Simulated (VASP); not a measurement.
Set up this calculation in VASP 6.6.1, as the native input.

* Task: relaxation of cell and atoms
* Functional: PBE
* Potentials or basis: VASP PAW PBE potentials, release 64 (Ho_3, N), 4f in core
* Cutoff: 600 eV
* k mesh: 4 × 4 × 6
* Occupations: gaussian, width 0.2 eV
* Spin: no spin polarisation
* Dipole correction: no
* Further INCAR settings: ALGO = Normal; EDIFF = 1e-07; IBRION = 2; EDIFFG = -0.08; NSW = 36; ISIF = 3

The structure of Ho3N lies in POSCAR:

```
Ho3N
1.0
    5.2501367000      0.0000000000      0.0000000000
    0.0000000000      5.2501367000      0.0000000000
    0.0000000000      0.0000000000      3.0543290700
Ho N
3 1
Direct
    0.0000000000      0.5000000000      0.5000000000
    0.5000000000      0.0000000000      0.5000000000
    0.0000000000      0.0000000000      0.5000000000
    0.5000000000      0.5000000000      0.0000000000
```

The cell was generated, and may not be a known phase.

The input as run:

INCAR

```
SYSTEM = Ho3N
PREC = Accurate
ENCUT = 600
EDIFF = 1E-7
ISMEAR = 0
SIGMA = 0.2
LREAL = .FALSE.
LASPH = .TRUE.
NELM = 200
ALGO = Normal
ISIF = 3
LWAVE = .FALSE.
LCHARG = .FALSE.
GGA = PE
IBRION = 2
NSW = 36
EDIFFG = -0.08
GGA_COMPAT = .FALSE.
NELMIN = 4
LMAXMIX = 6
```

KPOINTS

```
regular mesh
0
G
  4 4 6
  0 0 0
```

Potentials or basis: VASP PAW PBE potentials, release 64 (Ho_3, N), 4f in core.

The run is started by

```console
$ cat potpaw_PBE.64/Ho_3/POTCAR potpaw_PBE.64/N/POTCAR > POTCAR
$ mpirun -np 1 vasp_std > vasp.out
```

It gave:

```
Relaxed volume                        : 24.35 Å³/atom
Relaxed cell                          : a = 5.594 Å, b = 5.594 Å, c = 3.113 Å, α = 90.00°, β = 90.00°, γ = 90.00°
Space group after relaxing (to 0.1 Å) : P4/mmm (No. 123)
Energy gained by relaxing             : 67.8 meV/atom
Ionic steps                           : 5
Pressure after relaxing               : 0.0 GPa
Band gap on the k mesh                : zero (bands 16 and 17 overlap by 1.30 eV)
```

Caveat: the volume moved by over 15 % at a fixed basis, so the end points are rough; spin-orbit coupling is left out, which moves the levels of the heavy elements; the 4f electrons are frozen in the core, so they carry no moment and show no levels; the run has no spin polarisation.

Wall time 2.3 min on 1 thread of AMD EPYC 9R45 96-Core Processor (Zen 5), on a shared host, peak memory 0.2 GiB.
